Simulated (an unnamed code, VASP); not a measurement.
**P: VASP beside the unnamed code**

```
CELL_PARAMETERS angstrom
-1.85577 1.85577 0.98348
1.85577 -1.85577 0.98348
1.85577 1.85577 -0.98348
ATOMIC_POSITIONS crystal
P 0.62500 0.87500 0.75000
P 0.37500 0.12500 0.25000
```

Change from the starting cell: volume scaled by 0.45, LAPW.

Alike in both runs: task single point; functional PBE; k mesh 18 × 18 × 18; occupations fermi-dirac, width 0.1 eV; no spin polarisation.

|  | VASP | unnamed code |
| --- | --- | --- |
| version | VASP 6.6.1 | unnamed code |
| potentials or method | VASP PAW PBE potentials, release 64 (P), cutoff 520 eV | all-electron LAPW, scalar-relativistic |

```tsv
	VASP	unnamed code	unnamed code less VASP
pressure (GPa)	375.5	380.9	+5.40
traceless stress, the component that is largest in VASP (GPa)	0.26	0.47	+0.204
```

Both programs put the cell under a high pressure, so it lies far from rest at this level. The unnamed code ran all-electron here, and VASP with PAW potentials.

Noted on VASP's run: the cell as given lies far from equilibrium.

Cost of the runs:

|  | VASP | unnamed code |
| --- | --- | --- |
| wall time | not given | 27 s |
| run on | 1 core | 1 thread |
| processor | Intel Xeon 8259CL | Intel Xeon 6975P-C (Granite Rapids) |
| launch command | `mpirun -np 1 vasp_std > vasp.out` | `dft run input.yaml --threads 1 --pin off --max-ram 2048MiB --backend cpu --events-out ev --progress --plain --runs-dir out` |

Each run was timed once on a host shared with other jobs, which can slow it. A run may also have computed things that aren't shown. The unnamed code was a development build.
